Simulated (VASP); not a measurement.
# ZrO2: elastic constants with PBEsol

ZrO2:

```
Zr O
1.0
     3.51966    0.00000    0.00000
     0.00000    3.51966    0.00000
     0.00000    0.00000    5.01943
Zr O
2 4
Direct
  0.00000 0.00000 0.00000
  0.50000 0.50000 0.50000
  0.00000 0.50000 0.21795
  0.00000 0.50000 0.71795
  0.50000 0.00000 0.28205
  0.50000 0.00000 0.78205
```

| Item | Value |
| --- | --- |
| Program | VASP 6.6.1 |
| Task | elastic constants |
| Functional | PBEsol |
| Potentials or basis | VASP PAW PBE potentials, release 64 (Zr_sv, O) |
| Cutoff | 600 eV |
| k mesh | 6 × 6 × 6 |
| Occupations | gaussian, width 0.01 eV |
| Spin | no spin polarisation |
| Dipole correction | no |
| Ions in elastic constants | relaxed |
| Further INCAR settings | ALGO = Normal; EDIFF = 1e-08; IBRION = 6; POTIM = 0.015; NSW = 1; ISIF = 3 |

```
Voigt bulk modulus                                      : 270 GPa
Highest phonon frequency at Γ, LO-TO splitting left out : 706 cm⁻¹
```

Phonon frequencies in cm⁻¹ (negative: imaginary):
```
              q point                                                        frequencies
(0.000, 0.000, 0.000)  0 0 0 160 160 212 212 230 351 355 453 453 517 517 626 675 675 706
```

Elastic tensor in Voigt notation (GPa, in the Cartesian axes of the cell as first typed):
```
460 287 120   0   0   0
287 460 120   0   0   0
120 120 457   0   0   0
  0   0   0  66   0   0
  0   0   0   0  66   0
  0   0   0   0   0 206
```

Clamped-ion elastic tensor (GPa):
```
539 249 169   0   0   0
249 539 169   0   0   0
169 169 576   0   0   0
  0   0   0 129   0   0
  0   0   0   0 129   0
  0   0   0   0   0 206
```

Run time: 9.7 min on 4 MPI ranks on Intel(R) Xeon(R) Platinum 8488C (Sapphire Rapids), on a shared host, peak memory 0.38 GiB a rank.

Pressure term: the cell is under a pressure of 15.4 GPa, the mean of the first three numbers on OUTCAR's first "in kB" line. By the convention of its IBRION = 6 tables, VASP leaves the pressure out of the nine constants of the upper-left block (C11, C12, …, C33). The slopes of stress against strain, which give the moduli and decide stability, include it. So 15.4 GPa was added to those nine, and the others, such as C44, are unchanged. That makes C11 460 GPa in place of 445, and the Voigt bulk modulus 270 GPa in place of 255.

Caveat: the cell is under stress, which shifts elastic constants; the PAW data sets were made with another functional, which shifts forces and pressure a little.
